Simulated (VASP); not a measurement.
SiC: G0W0 quasiparticle levels with PBE

The system is SiC.

```
Si C
1.0
     3.01385    0.00000    0.00000
    -1.50692    2.61007    0.00000
     0.00000    0.00000    4.94715
Si C
2 2
Direct
  0.33333 0.66667 0.99965
  0.66667 0.33333 0.49965
  0.33333 0.66667 0.37535
  0.66667 0.33333 0.87535
```

| Item | Value |
| --- | --- |
| Program | VASP 6.6.1 |
| Task | G0W0 quasiparticle levels |
| Functional | PBE |
| Potentials or basis | VASP PAW PBE potentials, release 64 (Si_GW, C_GW) |
| Cutoff | 500 eV |
| k mesh | 6 × 6 × 4 |
| Occupations | gaussian, width 0.01 eV |
| Spin | no spin polarisation |
| Dipole correction | no |
| GW scheme | G0W0 |
| GW iterations | 1 |
| Cutoff of the response function | 150 |
| Frequency points | 96 |
| Empty bands | 162 |
| Further INCAR settings | ALGO = EVGW0; EDIFF = 1e-08; NBANDS = 170 |

The quasiparticle gap is 2.96 eV, the least direct quasiparticle gap is 5.10 eV and the band gap of the starting levels on the mesh is 2.16 eV. The least direct gap of the starting levels on the mesh is 4.09 eV.

Wall time 16 min on 1 thread of Intel Xeon 8259CL (shared host), peak memory 0.77 GiB.

Caveat: the k points lie up to 0.40 Å⁻¹ apart; bands, screening cutoff and mesh are small and nothing is extrapolated, so the quasiparticle values aren't converged.
